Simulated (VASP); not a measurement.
# Mg in VASP: single point with PBEsol

Aim: the single point of Mg with PBEsol.

Everything below comes from runs of VASP 6.6.1. Logs are shortened: lines on timing, memory, paths and dates and some standing lists are left out, and cuts for length are marked.

### 1 The cell of the first run

The cell holds a sublattice, 2 atoms: a = 5.082 Å, b = 5.092 Å, c = 5.475 Å, α = 117.47°, β = 90.20°, γ = 119.92°.

### 2 Single point, PBEsol

The input, INCAR:

```
SYSTEM = Mg
PREC = Accurate ; ENCUT = 520
EDIFF = 1E-6 ; ISMEAR = 0
SIGMA = 0.1 ; LREAL = .False.
LASPH = .True. ; NELM = 120
ALGO = Normal ; ISIF = 2
LWAVE = .False. ; LCHARG = .False.
GGA = PS ; NBANDS = 9
GGA_COMPAT = .False.
```

The input, KPOINTS:

```
regular mesh
0
Gamma
  6 8 6
  0 0 0
```

The input, POSCAR:

```
Mg
1.0
    5.0821386542      0.0000000000      0.0000000000
   -2.5398777847      4.4134014444      0.0000000000
   -0.0187769591     -2.9250002781      4.6278758521
Mg
2
Direct
    0.1419975000      0.2820300000      0.4239490000
    0.8579595000      0.7179600000      0.5747825000
```

Potentials or basis: VASP PAW PBE potentials, release 64 (Mg).

Run with:

```sh
$ cat potpaw_PBE.64/Mg/POTCAR > POTCAR
$ mpirun -np 1 vasp_std > vasp.out
```

OUTCAR:

```text
SYSTEM = Mg
   PREC = Accurate
   ENCUT = 520
   EDIFF = 1E-6
   ISMEAR = 0
   LREAL = .False.
   LASPH = .True.
   NELM = 120
   ISIF = 2
   GGA = PS

 ion  position               nearest neighbor table
   1  0.142  0.282  0.424-   2 3.01   2 3.01   2 3.03
   2  0.858  0.718  0.575-   1 3.01   1 3.01   1 3.03

  LATTYP: Found a triclinic cell.
 ALAT       =     5.0920616130
 B/A-ratio  =     1.0002335167
 C/A-ratio  =     1.0788494336
 COS(alpha) =     0.0022924858
 COS(beta)  =     0.4671400501
 COS(gamma) =     0.5020631166

  Lattice vectors:

 A1 = (   2.5398777847,  -4.4134014444,   0.0000000000)
 A2 = (  -2.5422608695,  -4.4134014444,   0.0000000000)
 A3 = (   2.5586547438,  -1.4884011663,  -4.6278758521)

Analysis of symmetry for initial positions (statically):
=====================================================================
 Subroutine PRICEL returns:
 Original cell was already a primitive cell.

 Routine SETGRP: Setting up the symmetry group for a
 triclinic supercell.

 Subroutine GETGRP returns: Found  2 space group operations
 (whereof  1 operations were pure point group operations)
 out of a pool of  2 trial point group operations.

The static configuration has the point symmetry C_1 .
 The point group associated with its full space group is S_2 .

Analysis of symmetry for dynamics (positions and initial velocities):
=====================================================================
 Subroutine PRICEL returns:
 Original cell was already a primitive cell.

 Routine SETGRP: Setting up the symmetry group for a
 triclinic supercell.

 Subroutine GETGRP returns: Found  2 space group operations
 (whereof  1 operations were pure point group operations)
 out of a pool of  2 trial point group operations.

The dynamic configuration has the point symmetry C_1 .
 The point group associated with its full space group is S_2 .

 Subroutine INISYM returns: Found  2 space group operations
 (whereof  1 operations are pure point group operations),
 and found     1 'primitive' translations

----------------------------------------------------------------------------------------

                                     Primitive cell

  volume of cell :     103.8010

  direct lattice vectors                    reciprocal lattice vectors
     5.082138654  0.000000000  0.000000000     0.196767556  0.113238179  0.072369357
    -2.539877785  4.413401444  0.000000000     0.000000000  0.226582606  0.143209154
    -0.018776959 -2.925000278  4.627875852     0.000000000  0.000000000  0.216081855

  length of vectors
     5.082138654  5.092061613  5.474779822     0.238280675  0.268045778  0.216081855

  position of ions in fractional coordinates (direct lattice)
     0.141997500  0.282030000  0.423949000
     0.857959500  0.717960000  0.574782500

  ion indices of the primitive-cell ions
   primitive index   ion index
                 1           1
                 2           2

----------------------------------------------------------------------------------------

 KPOINTS: regular mesh

Automatic generation of k-mesh.
 Grid dimensions read from file:
 generate k-points for:    6    8    6

 Generating k-lattice:

  Cartesian coordinates                     Fractional coordinates (reciprocal lattice)
     0.032794593  0.018873030  0.012061560     0.166666667  0.000000000  0.000000000
     0.000000000  0.028322826  0.017901144     0.000000000  0.125000000  0.000000000
     0.000000000  0.000000000  0.036013643     0.000000000  0.000000000  0.166666667

  Length of vectors
     0.039713446  0.033505722  0.036013643

  Shift w.r.t. Gamma in fractional coordinates (k-lattice)
     0.000000000  0.000000000  0.000000000

 Subroutine IBZKPT returns following result:
 ===========================================

 Found    148 irreducible k-points:

 Following reciprocal coordinates:
            Coordinates               Weight
  0.000000  0.000000  0.000000      1.000000
  0.166667  0.000000  0.000000      2.000000
  0.333333  0.000000  0.000000      2.000000
  0.500000  0.000000  0.000000      1.000000
  0.000000  0.125000  0.000000      2.000000
  0.166667  0.125000  0.000000      2.000000
[... 16 lines left out ...]
  0.000000  0.500000  0.000000      1.000000
  0.166667  0.500000  0.000000      2.000000
 [... further k-points ...]
   k-points           NKPTS =    148   k-points in BZ     NKDIM =    148   number of bands    NBANDS=      9
   number of dos      NEDOS =    301   number of ions     NIONS =      2
   total plane-waves  NPLWV =  67200
   dimension x,y,z NGX =    40 NGY =   40 NGZ =   42
   dimension x,y,z NGXF=    80 NGYF=   80 NGZF=   84
   ions per type =               2
   NGX,Y,Z   is equivalent  to a cutoff of  13.08, 13.06, 12.75 a.u.
   NGXF,Y,Z  is equivalent  to a cutoff of  26.17, 26.12, 25.51 a.u.
 SYSTEM =  Mg
   PREC   = accura    normal or accurate (medium, high low for compatibility)
   ISTART =      0    job   : 0-new  1-cont  2-samecut
   ICHARG =      2    charge: 1-file 2-atom 10-const
   ISPIN  =      1    spin polarized calculation?
   LNONCOLLINEAR =      F non collinear calculations
   LSORBIT =      F    spin-orbit coupling
   LASPH  =      T    aspherical Exc in radial PAW
   ENCUT  =  520.0 eV  38.22 Ry    6.18 a.u.   9.45  9.47 10.18*2*pi/ulx,y,z
   NELM   =    120;   NELMIN=  2; NELMDL= -5     # of ELM steps
   EDIFF  = 0.1E-05   stopping-criterion for ELM
   LREAL  =      F    real-space projection
   EDIFFG = 0.1E-04   stopping-criterion for IOM
   NSW    =      0    number of steps for IOM
   IBRION =     -1    ionic relax: 0-MD 1-quasi-New 2-CG
   NFREE  =      0    steps in history (QN), initial steepest desc. (CG)
   ISIF   =      2    stress and relaxation
   ISYM   =      2    0-nonsym 1-usesym 2-fastsym
   POTIM  = 0.5000    time-step for ionic-motion
   TEBEG  =    0.0;   TEEND  =   0.0 temperature during run
   PSTRESS=    0.0 pullay stress
   NELECT =       4.0000    total number of electrons
   NUPDOWN=      -1.0000    fix difference up-down
   EMIN   =  10.00;   EMAX   =-10.00  energy-range for DOS
   EFERMI =   0.00;   METHOD = LEGACY
   ISMEAR =     0;   SIGMA  =   0.10  broadening in eV -4-tet -1-fermi 0-gaus
   EFERMI_NEDOS =   21; number of points for ismear=-14 and -15
   IALGO  =     38    algorithm
   IMIX   =      4    mixing-type and parameters
     AMIX     =   0.40;   BMIX     =  1.00
     AMIX_MAG =   1.60;   BMIX_MAG =  1.00
  volume/ion in A,a.u.               =      51.90       350.24
  Fermi-wavevector in a.u.,A,eV,Ry     =   0.552961  1.044944  4.160193  0.305766
  Thomas-Fermi vector in A             =   1.585627
   LORBIT       =      0    0 simple, 1 ext, 2 COOP (PROOUT), +10 PAW based schemes
   GGA     = PS    functional components
   LHFCALC =     F    Hartree Fock is set to
   AEXX    =    0.0000 exact exchange contribution
   IVDW    =     0    specifies the selected vdW correction
   LEPSILON=     F    determine dielectric tensor
   LRPA    =     F    only Hartree local field effects (RPA)
 non-spin polarized calculation
 Gauss-broadening in eV      SIGMA  =   0.10
  energy-cutoff  :      520.00
  volume of cell :      103.80
 maximum number of plane-waves:      2822
 NGX is ok and might be reduce to    40

 number of electron       4.0000000 magnetization

 Free energy of the ion-electron system (eV)
  ---------------------------------------------------
  ext. energy  EPLUGINS =         0.00000000
  ---------------------------------------------------
  free energy    TOTEN  =        -1.48102729 eV

  energy without entropy =       -1.47328906  energy(sigma->0) =       -1.47715817

 E-fermi :  -0.5539     XC(G=0):  -6.0431

 val. band max:       -0.5548345972   @ k =   0.5000  -0.2500   0.3333
 cond. band min:      -0.5506205207   @ k =  -0.1667   0.2500   0.1667
 fundamental gap:      0.0042140766
 Fermi energy:        -0.5538869547

 k-point     1 :       0.0000    0.0000    0.0000
  band No.  band energies     occupation
      1      -4.9656      2.00000
      2       1.8535      0.00000
      3       1.9006      0.00000
      4       1.9142      0.00000
      5       2.4231      0.00000
      6       3.4750      0.00000
      7       3.5133      0.00000
      8       3.6559      0.00000
      9       5.1367      0.00000

 k-point     2 :       0.1667    0.0000    0.0000
  band No.  band energies     occupation
      1      -4.7469      2.00000
      2       0.4937      0.00000
      3       1.5407      0.00000
      4       1.6294      0.00000
      5       2.7302      0.00000
      6       3.2013      0.00000
      7       4.0841      0.00000
      8       4.6012      0.00000
      9       5.0682      0.00000

 k-point     3 :       0.3333    0.0000    0.0000
  band No.  band energies     occupation
      1      -4.1133      2.00000
      2      -1.2796      2.00000
      3       1.1403      0.00000
      4       1.5122      0.00000
      5       2.3159      0.00000
      6       3.0326      0.00000
      7       4.1903      0.00000
      8       5.1094      0.00000
      9       5.3568      0.00000

 k-point     4 :       0.5000    0.0000    0.0000
  band No.  band energies     occupation
      1      -3.4215      2.00000
      2      -2.3728      2.00000
      3       0.9963      0.00000
      4       1.5916      0.00000
      5       2.0323      0.00000
      6       2.7773      0.00000
      7       3.9858      0.00000
      8       5.0419      0.00000
      9       6.7202      0.00000
[... 205 lines left out ...]
 k-point    22 :      -0.1667    0.3750    0.0000
  band No.  band energies     occupation
      1      -4.0159      2.00000
      2      -0.8901      2.00000
      3       0.1883      0.00000
      4       0.6856      0.00000
      5       2.3931      0.00000
      6       3.5696      0.00000
      7       4.6520      0.00000
      8       4.7229      0.00000
      9       6.2860      0.00000

 k-point    23 :       0.0000    0.5000    0.0000
  band No.  band energies     occupation
      1      -2.8898      2.00000
      2      -2.3683      2.00000
      3       0.2510      0.00000
      4       0.3973      0.00000
      5       1.5171      0.00000
      6       1.7966      0.00000
      7       7.1090      0.00000
      8       7.2672      0.00000
      9       7.8347      0.00000

 k-point    24 :       0.1667    0.5000    0.0000
  band No.  band energies     occupation
      1      -3.2313      2.00000
      2      -1.8438      2.00000
      3      -0.3905      0.02082
      4       0.4356      0.00000
      5       1.7836      0.00000
      6       3.1870      0.00000
      7       5.4630      0.00000
      8       6.0071      0.00000
      9       7.2108      0.00000

 [... further k-points ...]

------------------------ aborting loop because EDIFF is reached ----------------------------------------

  FORCE on cell =-STRESS in cart. coord.  units (eV):
  Direction    XX          YY          ZZ          XY          YZ          ZX
  --------------------------------------------------------------------------------------
  -------------------------------------------------------------------------------------
  Total       -0.4474661     -0.2719228     -1.4549100      0.0415549     -0.0103024      0.0259087
  in kB       -6.9066766     -4.1971508    -22.4566548      0.6414035     -0.1590187      0.3999030
  external PRESSURE =     -11.1868274 kB  Pullay stress =       0.0000000 kB

 VOLUME and BASIS-vectors are now :
 -----------------------------------------------------------------------------
  energy-cutoff  :      520.00
  volume of cell :      103.80
      direct lattice vectors                 reciprocal lattice vectors
     5.082138654  0.000000000  0.000000000     0.196767556  0.113238179  0.072369357
    -2.539877785  4.413401444  0.000000000     0.000000000  0.226582606  0.143209154
    -0.018776959 -2.925000278  4.627875852     0.000000000  0.000000000  0.216081855

 POSITION                                       TOTAL-FORCE (eV/Angst)
 -----------------------------------------------------------------------------------
     -0.00263      0.00466      1.96198        -0.040732      0.012770     -0.193734
      2.52595      1.48741      2.66002         0.040732     -0.012770      0.193734
 -----------------------------------------------------------------------------------
    total drift:                                0.000000      0.000000      0.000000

  FREE ENERGIE OF THE ION-ELECTRON SYSTEM (eV)
  ---------------------------------------------------
  free  energy   TOTEN  =        -1.4810272885 eV

  energy  without entropy=       -1.4732890597  energy(sigma->0) =       -1.47715817
```

Wall time 2.7 min (1 thread of Intel Xeon (Emerald Rapids), shared host); peak memory 0.32 GiB.

Results:

| Item | Value |
| --- | --- |
| Free energy | -1.4810 eV |
| Pressure | -1.1 GPa |
| Largest force | 0.198 eV/Å |
| Band gap on the k mesh | zero (bands 2 and 3 overlap by 2.77 eV) |

Forces on the atoms (eV/Å):
```
Mg  -0.041  0.013 -0.194
Mg   0.041 -0.013  0.194
```

Stress tensor (GPa, compression positive):
```
-0.69  0.06  0.04
 0.06 -0.42 -0.02
 0.04 -0.02 -2.25
```

Levels at points of the mesh, in eV from the Fermi level:
| k point | band 1 | band 2 | band 3 | band 4 | band 5 |
| --- | --- | --- | --- | --- | --- |
| (0.00, 0.00, 0.00) | -4.41 | 2.41 | 2.45 | 2.47 | 2.98 |
| (0.50, 0.00, 0.00) | -2.87 | -1.82 | 1.55 | 2.15 | 2.59 |
| (0.00, 0.50, 0.00) | -2.34 | -1.81 | 0.80 | 0.95 | 2.07 |
| (0.50, 0.50, 0.00) | -2.89 | -1.79 | 1.53 | 2.18 | 2.60 |
| (0.00, 0.00, 0.50) | -3.58 | -1.26 | 2.04 | 2.10 | 3.40 |
| (0.50, 0.00, 0.50) | -2.32 | -1.81 | 0.80 | 0.93 | 2.07 |
| (0.00, 0.50, 0.50) | -2.87 | -1.82 | 1.57 | 2.14 | 2.58 |
| (0.50, 0.50, 0.50) | -2.34 | -1.77 | 0.78 | 0.92 | 2.06 |

Caveat: the PAW data sets were made with another functional, which shifts forces and pressure a little.
